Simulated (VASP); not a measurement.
# Si16O (a cell with a defect) in VASP: single point with PBEsol

Aim: the single point of Si16O (a cell with a defect) with PBEsol.

Everything below comes from runs of VASP 6.6.1. Logs are shortened: lines on timing, memory, paths and dates and some standing lists are left out, and cuts for length are marked.

**1. The cell of the first run**

The cell holds a defect, 17 atoms: a = 7.679 Å, b = 7.679 Å, c = 7.679 Å, α = 60.00°, β = 60.00°, γ = 60.00°.

**2. Single point, PBEsol, collinear spin, ferromagnetic start**

The input, INCAR:

```
PREC     = Accurate       # precision mode
ENCUT    = 520            # plane-wave cutoff, eV
EDIFF    = 1E-6           # SCF threshold, eV
ISMEAR   = -1             # smearing method
SIGMA    = 0.05           # smearing width, eV
LREAL    = Auto         
LASPH    = T              # aspherical terms in the spheres
NELM     = 150            # most SCF steps
ALGO     = Normal         # electronic algorithm
ISIF     = 2              # what is computed and relaxed
LWAVE    = F              # write WAVECAR
LCHARG   = F              # write CHGCAR
ISPIN    = 2              # spin polarisation
MAGMOM   = 0 0 0 0 0 0 0 0 0 0 0 0 0 0 0 0 1 # initial moments
LORBIT   = 11             # projections on sites
GGA      = PS             # functional
NBANDS   = 53             # bands
```

The input, KPOINTS:

```
regular mesh
0
Gamma
  2 2 2
```

The input, POSCAR:

```
Si16O
1.0
    0.0000000000      5.4300000000      5.4300000000
    5.4300000000      0.0000000000      5.4300000000
    5.4300000000      5.4300000000      0.0000000000
Si O
16 1
Direct
    0.0473941068     -0.0381307551      0.0899539595
    0.1462338858      0.1738213628      0.1485543278
   -0.0704235727      0.0246224678      0.5526703499
    0.0476795580      0.1432965009      0.7091344383
    0.0483149171      0.5351657459      0.0125322284
    0.2285727440      0.5631767956      0.1849815838
   -0.0102117864      0.5184438306      0.5223480663
    0.0981215470      0.6650460405      0.6405524862
    0.5081399632     -0.0338489871      0.0667219153
    0.5838121547      0.1264825046      0.2067587477
    0.4012154696      0.0409760589      0.5601473297
    0.5756813996      0.1162707182      0.6918139963
    0.6482688766      0.4689686924     -0.0411786372
    0.6716298343      0.6074861878      0.1603222836
    0.4730570902      0.5124493554      0.5193186004
    0.6083149171      0.6389410681      0.6271546961
    0.7978084715      0.9802578269      0.2636832413
```

Potentials or basis: VASP PAW PBE potentials, release 64 (Si, O).

Command:

```sh
$ cat potpaw_PBE.64/Si/POTCAR potpaw_PBE.64/O/POTCAR > POTCAR
$ mpirun -np 1 vasp_std > vasp.out
```

OUTCAR:

```text
PREC = Accurate
   ENCUT = 520
   EDIFF = 1E-6
   ISMEAR = -1
   LREAL = Auto
   LASPH = T
   NELM = 150
   ISIF = 2
   ISPIN = 2
   LORBIT = 11
   GGA = PS

 ion  position               nearest neighbor table
   1  0.047  0.962  0.090-  17 1.68   2 2.40   6 2.52   4 2.53  10 2.92
   2  0.146  0.174  0.149-   5 2.27   9 2.34   1 2.40   3 2.63
   3  0.930  0.025  0.553-  12 2.23   8 2.28   4 2.47   2 2.63
   4  0.048  0.143  0.709-  11 2.23   7 2.40   3 2.47   1 2.53
   5  0.048  0.535  0.013-   2 2.27  14 2.39   8 2.40   6 2.48
   6  0.229  0.563  0.185-   7 2.28   5 2.48   1 2.52  13 2.69  10 3.08
   7  0.990  0.518  0.522-   6 2.28   8 2.34  16 2.40   4 2.40  13 3.03
   8  0.098  0.665  0.641-   3 2.28   7 2.34  15 2.36   5 2.40
   9  0.508  0.966  0.067-  14 2.27   2 2.34  12 2.38  10 2.38
  10  0.584  0.126  0.207-  17 1.59  11 2.26   9 2.38  13 2.48   1 2.92   6 3.08
  11  0.401  0.041  0.560-   4 2.23  10 2.26  12 2.42  16 2.58
  12  0.576  0.116  0.692-   3 2.23   9 2.38  11 2.42  15 2.50
  13  0.648  0.469  0.959-  16 2.31  14 2.38  10 2.48   6 2.69   7 3.03
  14  0.672  0.607  0.160-   9 2.27  15 2.31  13 2.38   5 2.39
  15  0.473  0.512  0.519-  14 2.31  16 2.32   8 2.36  12 2.50
  16  0.608  0.639  0.627-  13 2.31  15 2.32   7 2.40  11 2.58
  17  0.798  0.980  0.264-  10 1.59   1 1.68

  LATTYP: Found a face centered cubic cell.
 ALAT       =    10.8600000000

  Lattice vectors:

 A1 = (   0.0000000000,   5.4300000000,   5.4300000000)
 A2 = (   5.4300000000,   0.0000000000,   5.4300000000)
 A3 = (   5.4300000000,   5.4300000000,   0.0000000000)

Analysis of symmetry for initial positions (statically):
=====================================================================
 Subroutine PRICEL returns:
 Original cell was already a primitive cell.

 Routine SETGRP: Setting up the symmetry group for a
 face centered cubic supercell.

 Subroutine GETGRP returns: Found  1 space group operations
 (whereof  1 operations were pure point group operations)
 out of a pool of 48 trial point group operations.

The static configuration has the point symmetry C_1 .

Analysis of symmetry for dynamics (positions and initial velocities):
=====================================================================
 Subroutine PRICEL returns:
 Original cell was already a primitive cell.

 Routine SETGRP: Setting up the symmetry group for a
 face centered cubic supercell.

 Subroutine GETGRP returns: Found  1 space group operations
 (whereof  1 operations were pure point group operations)
 out of a pool of 48 trial point group operations.

The dynamic configuration has the point symmetry C_1 .

Analysis of structural, dynamic, and magnetic symmetry:
=====================================================================
 Subroutine PRICEL returns:
 Original cell was already a primitive cell.

 Routine SETGRP: Setting up the symmetry group for a
 face centered cubic supercell.

 Subroutine GETGRP returns: Found  1 space group operations
 (whereof  1 operations were pure point group operations)
 out of a pool of 48 trial point group operations.

The overall configuration has the point symmetry C_1 .

 Subroutine INISYM returns: Found  1 space group operations
 (whereof  1 operations are pure point group operations),
 and found     1 'primitive' translations

----------------------------------------------------------------------------------------

                                     Primitive cell

  volume of cell :     320.2060

  direct lattice vectors                    reciprocal lattice vectors
     0.000000000  5.430000000  5.430000000    -0.092081031  0.092081031  0.092081031
     5.430000000  0.000000000  5.430000000     0.092081031 -0.092081031  0.092081031
     5.430000000  5.430000000  0.000000000     0.092081031  0.092081031 -0.092081031

  length of vectors
     7.679179644  7.679179644  7.679179644     0.159489025  0.159489025  0.159489025
[... 75 lines left out ...]
  0.500000  0.000000  0.500000      1.000000
   k-points           NKPTS =      8   k-points in BZ     NKDIM =      8   number of bands    NBANDS=     53
   number of dos      NEDOS =    301   number of ions     NIONS =     17
   total plane-waves  NPLWV = 216000
   dimension x,y,z NGX =    60 NGY =   60 NGZ =   60
   dimension x,y,z NGXF=   120 NGYF=  120 NGZF=  120
   ions per type =              16   1
   NGX,Y,Z   is equivalent  to a cutoff of  12.99, 12.99, 12.99 a.u.
   NGXF,Y,Z  is equivalent  to a cutoff of  25.98, 25.98, 25.98 a.u.
 SYSTEM =  unknown system
   PREC   = accura    normal or accurate (medium, high low for compatibility)
   ISTART =      0    job   : 0-new  1-cont  2-samecut
   ICHARG =      2    charge: 1-file 2-atom 10-const
   ISPIN  =      2    spin polarized calculation?
   LNONCOLLINEAR =      F non collinear calculations
   LSORBIT =      F    spin-orbit coupling
   LASPH  =      T    aspherical Exc in radial PAW
   ENCUT  =  520.0 eV  38.22 Ry    6.18 a.u.  14.28 14.28 14.28*2*pi/ulx,y,z
   NELM   =    150;   NELMIN=  2; NELMDL= -5     # of ELM steps
   EDIFF  = 0.1E-05   stopping-criterion for ELM
   LREAL  =      T    real-space projection
   EDIFFG = 0.1E-04   stopping-criterion for IOM
   NSW    =      0    number of steps for IOM
   IBRION =     -1    ionic relax: 0-MD 1-quasi-New 2-CG
   NFREE  =      0    steps in history (QN), initial steepest desc. (CG)
   ISIF   =      2    stress and relaxation
   ISYM   =      2    0-nonsym 1-usesym 2-fastsym
   POTIM  = 0.5000    time-step for ionic-motion
   TEBEG  =    0.0;   TEEND  =   0.0 temperature during run
   PSTRESS=    0.0 pullay stress
   NELECT =      70.0000    total number of electrons
   NUPDOWN=      -1.0000    fix difference up-down
   EMIN   =  10.00;   EMAX   =-10.00  energy-range for DOS
   EFERMI =   0.00;   METHOD = LEGACY
   ISMEAR =    -1;   SIGMA  =   0.05  broadening in eV -4-tet -1-fermi 0-gaus
   EFERMI_NEDOS =   21; number of points for ismear=-14 and -15
   IALGO  =     38    algorithm
   IMIX   =      4    mixing-type and parameters
     AMIX     =   0.40;   BMIX     =  1.00
     AMIX_MAG =   1.60;   BMIX_MAG =  1.00
  volume/ion in A,a.u.               =      18.84       127.11
  Fermi-wavevector in a.u.,A,eV,Ry     =   0.986199  1.863645 13.232857  0.972588
  Thomas-Fermi vector in A             =   2.117562
   LORBIT       =     11    0 simple, 1 ext, 2 COOP (PROOUT), +10 PAW based schemes
   GGA     = PS    functional components
   LHFCALC =     F    Hartree Fock is set to
   AEXX    =    0.0000 exact exchange contribution
   IVDW    =     0    specifies the selected vdW correction
   LEPSILON=     F    determine dielectric tensor
   LRPA    =     F    only Hartree local field effects (RPA)
 spin polarized calculation
  energy-cutoff  :      520.00
  volume of cell :      320.21
 maximum number of plane-waves:      8646
 NGX is ok and might be reduce to    60

 number of electron      70.0000001 magnetization       0.0008913

 number of electron      70.0000001 magnetization      -0.0000424

 Free energy of the ion-electron system (eV)
  ---------------------------------------------------
  ext. energy  EPLUGINS =         0.00000000
  ---------------------------------------------------
  free energy    TOTEN  =       -95.67186646 eV

  energy without entropy =      -95.64760512  energy(sigma->0) =      -95.65973579

 E-fermi :   6.1564     XC(G=0):  -9.7466

 val. band max:        6.1549405423   @ k =   0.0000   0.0000   0.0000
 cond. band min:       6.3632542555   @ k =   0.0000   0.5000   0.0000
 fundamental gap:      0.2083137132
 Fermi energy:         6.1563569889

 spin component 1

 k-point     1 :       0.0000    0.0000    0.0000
  band No.  band energies     occupation
      1     -14.8725      1.00000
      2      -5.8856      1.00000
      3      -4.4802      1.00000
      4      -3.8147      1.00000
      5      -3.6070      1.00000
      6      -3.3164      1.00000
[... 389 lines left out ...]
     46       9.6585      0.00000
     47       9.8927      0.00000
 Fermi energy:         6.1563569889

 spin component 2

 k-point     1 :       0.0000    0.0000    0.0000
  band No.  band energies     occupation
      1     -14.8725      1.00000
      2      -5.8856      1.00000
      3      -4.4803      1.00000
      4      -3.8147      1.00000
      5      -3.6070      1.00000
      6      -3.3164      1.00000
[... 389 lines left out ...]
     46       9.6584      0.00000
     47       9.8927      0.00000
 [bands above 47 left out]

------------------------ aborting loop because EDIFF is reached ----------------------------------------

  FORCE on cell =-STRESS in cart. coord.  units (eV):
  Direction    XX          YY          ZZ          XY          YZ          ZX
  --------------------------------------------------------------------------------------
  -------------------------------------------------------------------------------------
  Total        1.1479949      0.3893402      1.0787462     -3.2545549      2.9205818     -4.4222453
  in kB        5.7440877      1.9480960      5.3975959    -16.2844354     14.6133729    -22.1270706
  external PRESSURE =       4.3632599 kB  Pullay stress =       0.0000000 kB

 VOLUME and BASIS-vectors are now :
 -----------------------------------------------------------------------------
  energy-cutoff  :      520.00
  volume of cell :      320.21
      direct lattice vectors                 reciprocal lattice vectors
     0.000000000  5.430000000  5.430000000    -0.092081031  0.092081031  0.092081031
     5.430000000  0.000000000  5.430000000     0.092081031 -0.092081031  0.092081031
     5.430000000  5.430000000  0.000000000     0.092081031  0.092081031 -0.092081031

 POSITION                                       TOTAL-FORCE (eV/Angst)
 -----------------------------------------------------------------------------------
      5.71140      0.74580      5.48030        -0.577741     -0.340726      0.571765
      1.75050      1.60070      1.73790        -0.343326      0.736216     -2.275394
      3.13470      8.04860      5.18130        -0.460188      0.412451      2.718132
      4.62870      4.10950      1.03700         0.784815     -0.327287     -1.333502
      2.97400      0.33040      3.16830         0.600405      0.021427      0.271631
      4.06250      2.24560      4.29920        -0.586532     -1.454491      1.423572
[... 9 lines left out ...]
      6.87490      6.70860      6.77260         0.801442     -0.451283      1.016448
      6.75460      5.76390      9.65490        -1.426523      2.482616      0.975267
 -----------------------------------------------------------------------------------
    total drift:                                0.003769      0.000096      0.002093

  FREE ENERGIE OF THE ION-ELECTRON SYSTEM (eV)
  ---------------------------------------------------
  free  energy   TOTEN  =       -95.6718664648 eV

  energy  without entropy=      -95.6476051194  energy(sigma->0) =      -95.65973579

 total charge

# of ion       s       p       d       tot
------------------------------------------
    1        0.757   0.836   0.000   1.593
    2        0.758   0.908   0.000   1.665
    3        0.755   0.914   0.000   1.669
    4        0.755   0.910   0.000   1.665
    5        0.756   0.908   0.000   1.665
    6        0.780   0.845   0.000   1.625
[... 9 lines left out ...]
   16        0.761   0.890   0.000   1.650
   17        1.574   3.609   0.000   5.183
--------------------------------------------------
tot         13.720  18.103   0.000  31.823

 magnetization (x)

# of ion       s       p       d       tot
------------------------------------------
    1       -0.000  -0.000   0.000  -0.000
    2        0.000  -0.000   0.000  -0.000
    3        0.000  -0.000   0.000  -0.000
    4        0.000   0.000   0.000   0.000
    5       -0.000  -0.000   0.000  -0.000
    6       -0.000  -0.000   0.000  -0.000
[... 9 lines left out ...]
   16       -0.000  -0.000   0.000  -0.000
   17       -0.000  -0.000   0.000  -0.000
--------------------------------------------------
tot         -0.000  -0.000   0.000  -0.000
```

Run time: 17 min. Hardware: 1 thread of Intel Xeon 8259CL, shared host; peak memory 0.71 GiB.

What came out:

* Free energy: -95.6719 eV
* Pressure: 0.4 GPa
* Largest force: 3.025 eV/Å
* Band gap on the k mesh: 0.03 eV
* Net moment: 0.00 μB per cell
* Valence electrons inside the program's atomic spheres: Si 1.59, 1.67, 1.62, 1.69, 1.70, 1.68, 1.63, 1.65 (each value once); O 5.18

Forces on the atoms (eV/Å):
```
Si  -0.578 -0.341  0.572
Si  -0.343  0.736 -2.275
Si  -0.460  0.412  2.718
Si   0.785 -0.327 -1.334
Si   0.600  0.021  0.272
Si  -0.587 -1.454  1.424
Si   0.431  0.273 -1.151
Si  -0.267  0.768 -0.287
Si   0.954 -0.939  1.095
Si   0.020 -2.851  0.458
Si  -0.553  1.972 -0.306
Si   0.863 -1.426 -0.394
Si   0.791  0.113 -1.899
Si  -0.684  0.137 -0.073
Si  -0.348  0.874 -0.811
Si   0.801 -0.451  1.016
O   -1.427  2.483  0.975
```

Stress tensor (GPa, compression positive):
```
 0.57 -1.63 -2.21
-1.63  0.19  1.46
-2.21  1.46  0.54
```

Levels at points of the mesh, in eV from the valence-band top:
Spin up:
```tsv
k point	band 32	band 33	band 34	band 35	band 36	band 37	band 38	band 39
(0.00, 0.00, 0.00)	-0.95	-0.78	-0.37	-0.05	0.03	0.30	0.36	0.66
(0.50, 0.00, 0.00)	-1.28	-0.77	-0.67	0.00	0.54	0.64	1.22	1.29
(0.00, 0.50, 0.00)	-1.31	-1.24	-0.82	-0.51	0.24	0.88	1.08	1.17
(0.00, 0.00, 0.50)	-1.02	-1.00	-0.91	-0.36	0.57	0.86	1.05	1.30
(0.50, 0.50, 0.50)	-1.45	-1.11	-0.90	-0.63	0.39	0.54	0.95	1.23
(0.50, 0.50, 0.00)	-1.66	-1.37	-1.14	-0.65	0.78	0.95	1.58	1.63
(0.00, 0.50, 0.50)	-1.53	-1.29	-1.08	-0.92	0.92	1.32	1.50	1.73
(0.50, 0.00, 0.50)	-1.43	-1.17	-1.00	-0.38	0.52	0.98	1.40	1.60
```
Spin down:
```
           k point  band 31  band 32  band 33  band 34  band 35  band 36  band 37  band 38  band 39  band 40
(0.00, 0.00, 0.00)    -1.09    -0.95    -0.78    -0.37    -0.05     0.03     0.30     0.36     0.66     0.97
(0.50, 0.00, 0.00)    -1.51    -1.28    -0.77    -0.67     0.00     0.54     0.64     1.22     1.29     1.34
(0.00, 0.50, 0.00)    -1.54    -1.31    -1.24    -0.82    -0.51     0.24     0.88     1.08     1.17     1.27
(0.00, 0.00, 0.50)    -1.65    -1.02    -1.00    -0.91    -0.36     0.57     0.86     1.05     1.30     1.42
(0.50, 0.50, 0.50)    -1.61    -1.45    -1.11    -0.90    -0.63     0.39     0.54     0.95     1.23     1.43
(0.50, 0.50, 0.00)    -1.68    -1.66    -1.37    -1.14    -0.65     0.78     0.95     1.58     1.63     1.83
(0.00, 0.50, 0.50)    -1.64    -1.53    -1.29    -1.08    -0.92     0.92     1.32     1.50     1.73     1.97
(0.50, 0.00, 0.50)    -1.58    -1.43    -1.17    -1.00    -0.38     0.52     0.98     1.40     1.60     2.07
```

Caveat: the k points lie up to 0.50 Å⁻¹ apart; the smearing spreads over this small gap; the atoms stand as in a frame of molecular dynamics; the PAW data sets were made with another functional, which shifts forces and pressure a little.

The gap in the log of VASP goes by the Fermi energy; the results here count the filled bands.